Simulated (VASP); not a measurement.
Al2GaSb3: single point with PBE

Al2GaSb3:

```
Al Ga Sb
1.0
     4.39966    0.00000    0.00000
    -2.19983    3.81022    0.00000
     0.00000    0.00000   10.77468
Al Ga Sb
2 1 3
Direct
  0.00000 0.00000 0.24987
  0.66667 0.33333 0.58385
  0.33333 0.66667 0.91646
  0.00000 0.00000 0.99975
  0.66667 0.33333 0.33331
  0.33333 0.66667 0.66674
```

```yaml
Program: VASP 6.6.1
Task: single point
Functional: PBE
Potentials_or_basis: VASP PAW PBE potentials, release 64 (Al, Ga_d, Sb)
Cutoff: 520 eV
k_mesh: 6 × 6 × 2
Occupations: gaussian, width 0.1 eV
Spin: no spin polarisation
```

```
Pressure               : 0.1 GPa
Largest force          : 0.005 eV/Å
Band gap on the k mesh : 0.38 eV
```

Forces on the atoms (eV/Å):
```
Al   0.000  0.000 -0.005
Al   0.000  0.000  0.000
Ga   0.000  0.000  0.001
Sb   0.000  0.000  0.000
Sb   0.000  0.000 -0.001
Sb   0.000  0.000  0.005
```

Stress tensor (GPa, compression positive):
```
0.18 0.00 0.00
0.00 0.18 0.00
0.00 0.00 0.00
```

Levels at points of the mesh, in eV from the valence-band top:
```csv
k point,band 14,band 15,band 16,band 17,band 18,band 19,band 20,band 21
"(0.00, 0.00, 0.00)",-0.74,-0.02,0.00,0.00,0.38,1.29,1.30,2.96
"(0.50, 0.00, 0.00)",-2.22,-2.13,-1.40,-1.33,1.23,1.28,1.93,2.06
"(0.00, 0.00, 0.50)",-0.41,-0.41,-0.24,-0.24,0.73,1.45,1.75,3.37
"(0.50, 0.00, 0.50)",-1.99,-1.96,-0.95,-0.95,0.85,1.49,1.59,2.77
```

Run time: 2.3 min on 1 thread of Oxide Virtual Turin-like Processor, on a shared host, peak memory 0.3 GiB.

Caveat: semilocal functionals underestimate gaps, and a narrow one can read as zero; spin-orbit coupling is left out, which moves the levels of the heavy elements. A k mesh can miss the band edges.
